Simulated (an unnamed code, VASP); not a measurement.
**SiGe in VASP and in the unnamed code**

INCAR

```
PREC = Accurate
ENCUT = 410
EDIFF = 1E-6
ISMEAR = 0
SIGMA = 0.1
LREAL = F
LASPH = T
NELM = 120
ALGO = Normal
ISIF = 2
LWAVE = F
LCHARG = F
LDIPOL = T
IDIPOL = 3
DIPOL = 0.5 0.5 0.385
GGA = PE
IVDW = 12
NBANDS = 26
GGA_COMPAT = F
NELMDL = -8
```

The input KPOINTS:

```
Automatic mesh
0
Gamma
  9 9 1
```

The input POSCAR:

```
SiGe
1.0
    3.9206516688      0.0000000000      0.0000000000
   -1.9603258344      3.3953839446      0.0000000000
    0.0000000000      0.0000000000     18.6760188852
Si Ge
2 2
Direct
    0.3333333333      0.6666666667      0.2724354411
    0.1666666667      1.3333333333      0.5288075015
    0.6666666667      0.3333333333      0.2409507094
    0.5000000000      1.0000000000      0.4973227699
```

Input for the unnamed code:

```yaml
crystal:
  lattice:
    - [3.9206516688, 0.0, 0.0]
    - [-1.9603258344, 3.3953839446, 0.0]
    - [0.0, 0.0, 18.6760188852]
  atoms:
    - { symbol: Si, position: [0.3333333333, 0.6666666667, 0.2724354411] }
    - { symbol: Ge, position: [0.6666666667, 0.3333333333, 0.2409507094] }
    - { symbol: Si, position: [0.1666666667, 1.3333333333, 0.5288075015] }
    - { symbol: Ge, position: [0.5, 1.0, 0.4973227699] }
basis:
  ecutwfc: 420
kpoints:
  mp_grid: { grid: [9, 9, 1] }
hamiltonian:
  xc: pbe
  pseudopotentials: { kind: paw, paw: { folder: soft_1 } }
  dispersion: d3bj
scf:
  occupations: { method: gaussian, width: 0.1 }
output:
  forces: true
  eigenvalues: true
efield:
  axis: 3
  dipole_correction: true
  ramp_width: 0.04
```

Alike in both runs: task single point; functional PBE; dispersion D3(BJ); k mesh 9 × 9 × 1; occupations gaussian, width 0.1 eV; no spin polarisation.

```csv
,VASP,unnamed code
version,VASP 6.6.1,unnamed code
potentials or method,"VASP PAW PBE potentials, release 64 (Si, Ge_d), cutoff 410 eV","scalar-relativistic, plane waves, PAW"
valence electrons in the cell,36,36
```

The unnamed code gave:

| Item | Value |
| --- | --- |
| gap on the k mesh at the Fermi level (eV) | 0.23 |
| least direct gap on the mesh (eV) | 0.23 |
| rms of the force components (eV/Å) | 0.057 |

Question: What did VASP give for the same quantities?

Answer: gap on the k mesh at the Fermi level (eV): 0.23; least direct gap on the mesh (eV): 0.23; rms of the force components (eV/Å): 0.056.

Time and hardware:

|  | VASP | unnamed code |
| --- | --- | --- |
| wall time | not given | 19 s |
| run on | 1 core | 1 thread |
| processor | Intel Xeon 6975P-C (Granite Rapids) | Arm Neoverse N1 |
| launch command | `mpirun -np 1 vasp_std > vasp.out` | `dft run input.yaml --threads 1 --pin off --max-ram 3072MiB --backend cpu --events-out ev --progress --plain --runs-dir out` |

Each run was timed once on a host shared with other jobs, which can slow it. A time includes anything else that the run computed. The unnamed code was a development build. These times show the scale of the cost.
